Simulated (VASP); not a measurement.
# SiSnGe2 (P-4m2) in VASP: relaxation of shape and atoms at fixed volume with PBEsol

Aim: the relaxation of shape and atoms at fixed volume of SiSnGe2 with PBEsol.

Program: VASP 6.6.1. These are calculated values, not measurements. Logs are shortened: lines on timing, memory, paths and dates and some standing lists are left out, and cuts for length are marked.

### Step 1. The cell of the first run

It takes space group P-4m2 (No. 115, tetragonal). Conventional cell: a = 4.132 Å, b = 4.132 Å, c = 5.893 Å, α = 90.00°, β = 90.00°, γ = 90.00°. Within 3.2 Å of Si (site symmetry -4m2) lie 4 Ge at 2.46 Å. Within 3.5 Å of Sn (site symmetry -4m2) lie 4 Ge at 2.62 Å. Ge (site symmetry 2mm) has 2 Si at 2.46 Å and 2 Sn at 2.62 Å within 3.2 Å.

### Step 2. Relaxation of shape and atoms at fixed volume, PBEsol (25.16 Å³/atom)

INCAR

```
PREC     = Accurate       # precision mode
ENCUT    = 600            # plane-wave cutoff, eV
EDIFF    = 1E-7           # SCF threshold, eV
ISMEAR   = -1             # smearing method
SIGMA    = 0.15           # smearing width, eV
LREAL    = F              # projectors in reciprocal space
LASPH    = T              # aspherical terms in the spheres
NELM     = 100            # most SCF steps
ALGO     = Normal         # electronic algorithm
ISIF     = 4              # what is computed and relaxed
LWAVE    = F              # write WAVECAR
LCHARG   = F              # write CHGCAR
GGA      = PS             # functional
IBRION   = 2              # ionic algorithm
NSW      = 80             # ionic steps
EDIFFG   = -0.001         # ionic threshold
```

KPOINTS

```
regular mesh
0
Gamma
  10 10 8
```

POSCAR

```
SiSnGe2
1.0
    4.1323103447      0.0000000000      0.0000000000
    0.0000000000      4.1323103447      0.0000000000
    0.0000000000      0.0000000000      5.8925500494
Si Sn Ge
1 1 2
Direct
    0.0000000000      0.0000000000      0.0000000000
    0.5000000000      0.5000000000      0.5000000000
    0.5000000000      0.0000000000      0.7747010120
    0.0000000000      0.5000000000      0.2252989880
```

Potentials or basis: VASP PAW PBE potentials, release 64 (Si, Sn_d, Ge_d).

Run with:

```bash
$ cat potpaw_PBE.64/Si/POTCAR potpaw_PBE.64/Sn_d/POTCAR potpaw_PBE.64/Ge_d/POTCAR > POTCAR
$ mpirun -np 1 vasp_std > vasp.out
```

OUTCAR:

```text
PREC = Accurate
   ENCUT = 600
   EDIFF = 1E-7
   ISMEAR = -1
   LREAL = F
   LASPH = T
   NELM = 100
   ISIF = 4
   GGA = PS
   IBRION = 2
   NSW = 80
   EDIFFG = -0.001

 ion  position               nearest neighbor table
   1  0.000  0.000  0.000-   3 2.46   4 2.46   4 2.46   3 2.46
   2  0.500  0.500  0.500-   3 2.62   4 2.62   3 2.62   4 2.62
   3  0.500  0.000  0.775-   1 2.46   1 2.46   2 2.62   2 2.62
   4  0.000  0.500  0.225-   1 2.46   1 2.46   2 2.62   2 2.62

  LATTYP: Found a simple tetragonal cell.
 ALAT       =     4.1323103447
 C/A-ratio  =     1.4259698711

  Lattice vectors:

 A1 = (   4.1323103447,   0.0000000000,   0.0000000000)
 A2 = (   0.0000000000,   4.1323103447,   0.0000000000)
 A3 = (   0.0000000000,   0.0000000000,   5.8925500494)

Analysis of symmetry for initial positions (statically):
=====================================================================
 Subroutine PRICEL returns:
 Original cell was already a primitive cell.

 Routine SETGRP: Setting up the symmetry group for a
 simple tetragonal supercell.

 Subroutine GETGRP returns: Found  8 space group operations
 (whereof  8 operations were pure point group operations)
 out of a pool of 16 trial point group operations.

The static configuration has the point symmetry D_2d.

Analysis of symmetry for dynamics (positions and initial velocities):
=====================================================================
 Subroutine PRICEL returns:
 Original cell was already a primitive cell.

 Routine SETGRP: Setting up the symmetry group for a
 simple tetragonal supercell.

 Subroutine GETGRP returns: Found  8 space group operations
 (whereof  8 operations were pure point group operations)
 out of a pool of 16 trial point group operations.

The dynamic configuration has the point symmetry D_2d.

 Subroutine INISYM returns: Found  8 space group operations
 (whereof  8 operations are pure point group operations),
 and found     1 'primitive' translations

----------------------------------------------------------------------------------------

                                     Primitive cell

  volume of cell :     100.6211

[... 89 lines left out ...]
   LASPH  =      T    aspherical Exc in radial PAW
   ENCUT  =  600.0 eV  44.10 Ry    6.64 a.u.   8.25  8.25 11.77*2*pi/ulx,y,z
   NELM   =    100;   NELMIN=  2; NELMDL= -5     # of ELM steps
   EDIFF  = 0.1E-06   stopping-criterion for ELM
   LREAL  =      F    real-space projection
   EDIFFG = -.1E-02   stopping-criterion for IOM
   NSW    =     80    number of steps for IOM
   IBRION =      2    ionic relax: 0-MD 1-quasi-New 2-CG
   NFREE  =      1    steps in history (QN), initial steepest desc. (CG)
   ISIF   =      4    stress and relaxation
   ISYM   =      2    0-nonsym 1-usesym 2-fastsym
   POTIM  = 0.5000    time-step for ionic-motion
   TEBEG  =    0.0;   TEEND  =   0.0 temperature during run
   PSTRESS=    0.0 pullay stress
   NELECT =      46.0000    total number of electrons
   NUPDOWN=      -1.0000    fix difference up-down
   EMIN   =  10.00;   EMAX   =-10.00  energy-range for DOS
   EFERMI =   0.00;   METHOD = LEGACY
   ISMEAR =    -1;   SIGMA  =   0.15  broadening in eV -4-tet -1-fermi 0-gaus
   EFERMI_NEDOS =   21; number of points for ismear=-14 and -15
   IALGO  =     38    algorithm
   IMIX   =      4    mixing-type and parameters
     AMIX     =   0.40;   BMIX     =  1.00
     AMIX_MAG =   1.60;   BMIX_MAG =  1.00
  volume/ion in A,a.u.               =      25.16       169.76
  Fermi-wavevector in a.u.,A,eV,Ry     =   1.261143  2.383215 21.639823  1.590482
  Thomas-Fermi vector in A             =   2.394617
   LORBIT       =      0    0 simple, 1 ext, 2 COOP (PROOUT), +10 PAW based schemes
   GGA     = PS    functional components
   LHFCALC =     F    Hartree Fock is set to
   AEXX    =    0.0000 exact exchange contribution
   IVDW    =     0    specifies the selected vdW correction
   LEPSILON=     F    determine dielectric tensor
   LRPA    =     F    only Hartree local field effects (RPA)
 conjugate gradient relaxation of ions
 non-spin polarized calculation
  energy-cutoff  :      600.00
  volume of cell :      100.62
 maximum number of plane-waves:      3384
 NGX is ok and might be reduce to    36
   NGX = 17   NGY = 17   NGZ = 23

--------------------------------------- Ionic step        1  -------------------------------------------

 number of electron      46.0000011 magnetization

 Free energy of the ion-electron system (eV)
  ---------------------------------------------------
  ext. energy  EPLUGINS =         0.00000000
  ---------------------------------------------------
  free energy    TOTEN  =       -19.59017323 eV

  energy without entropy =      -19.56606759  energy(sigma->0) =      -19.57812041

------------------------ aborting loop because EDIFF is reached ----------------------------------------

  FORCE on cell =-STRESS in cart. coord.  units (eV):
  Direction    XX          YY          ZZ          XY          YZ          ZX
  --------------------------------------------------------------------------------------
  -------------------------------------------------------------------------------------
  Total       -0.7683482     -0.7683482     -0.7707538      0.0000000      0.0000000     -0.0000000
  in kB      -12.2343119    -12.2343119    -12.2726147      0.0000000      0.0000000     -0.0000000
  external PRESSURE =     -12.2470795 kB  Pullay stress =       0.0000000 kB
[... 63 lines left out ...]
--------------------------------------- Ionic step        3  -------------------------------------------

 number of electron      46.0000011 magnetization

 Free energy of the ion-electron system (eV)
  ---------------------------------------------------
  ext. energy  EPLUGINS =         0.00000000
  ---------------------------------------------------
  free energy    TOTEN  =       -19.59021369 eV

  energy without entropy =      -19.56628417  energy(sigma->0) =      -19.57824893

 E-fermi :   5.2647     XC(G=0):  -9.6323

 val. band max:        5.2321433943   @ k =   0.1000   0.0000   0.0000
 cond. band min:       5.2800169777   @ k =   0.0000   0.0000   0.0000
 fundamental gap:      0.0478735835
 Fermi energy:         5.2646716607

 k-point     1 :       0.0000    0.0000    0.0000
  band No.  band energies     occupation
      1     -19.3010      2.00000
      2     -19.3010      2.00000
      3     -19.2946      2.00000
      4     -19.2884      2.00000
      5     -19.2798      2.00000
      6     -19.2798      2.00000
[... 709 lines left out ...]
     26       7.8431      0.00000
     27       8.1262      0.00000

 [... further k-points ...]
[... 5 lines left out ...]
  --------------------------------------------------------------------------------------
  -------------------------------------------------------------------------------------
  Total       -0.7670096     -0.7670096     -0.7659744      0.0000000      0.0000000      0.0000000
  in kB      -12.2129962    -12.2129962    -12.1965130      0.0000000      0.0000000      0.0000000
  external PRESSURE =     -12.2075018 kB  Pullay stress =       0.0000000 kB
[... 19 lines left out ...]
  FREE ENERGIE OF THE ION-ELECTRON SYSTEM (eV)
  ---------------------------------------------------
  free  energy   TOTEN  =       -19.5902136914 eV

  energy  without entropy=      -19.5662841715  energy(sigma->0) =      -19.57824893

 reached required accuracy - stopping structural energy minimisation
```

CONTCAR:

```text
SiSnGe2
   1.00000000000000
     4.1323808193983078    0.0000000000000000   -0.0000000000000000
     0.0000000000000000    4.1323808193983078    0.0000000000000000
     0.0000000000000000    0.0000000000000000    5.8923490649486423
  Si              Sn              Ge
     1     1     2
Direct
     0.0000000000000000    0.0000000000000000    0.0000000000000000
     0.5000000000000000    0.5000000000000000    0.5000000000000000
     0.5000000000000000    0.0000000000000000    0.7743888594311987
     1.0000000000000000    0.5000000000000000    0.2256111405688012

  0.00000000E+00  0.00000000E+00  0.00000000E+00
  0.00000000E+00  0.00000000E+00  0.00000000E+00
  0.00000000E+00  0.00000000E+00  0.00000000E+00
  0.00000000E+00  0.00000000E+00  0.00000000E+00
```

It took 7.5 min on 1 thread of Intel Xeon Platinum 8259CL at 2.50GHz (Skylake/Cascade Lake), shared host; peak memory 0.5 GiB.

What came out:

```yaml
Free_energy: -19.5902 eV
Energy_gained_by_relaxing: 0.0 meV/atom
Ionic_steps: 3
Pressure_after_relaxing: -1.2 GPa
Band_gap_on_the_k_mesh: zero (bands 23 and 24 overlap by 0.05 eV)
```

Final structure:
```
Si Sn Ge
1.0
     4.13238    0.00000    0.00000
     0.00000    4.13238    0.00000
     0.00000    0.00000    5.89235
Si Sn Ge
1 1 2
Direct
  0.00000 0.00000 0.00000
  0.50000 0.50000 0.50000
  0.50000 0.00000 0.77439
  0.00000 0.50000 0.22561
```

Caveat: semilocal functionals underestimate gaps, and a narrow one can read as zero; the PAW data sets were made with another functional, which shifts forces and pressure a little; spin-orbit coupling is left out, which moves the levels of the heavy elements.

The gap in the log of VASP goes by the Fermi energy; the results here count the filled bands.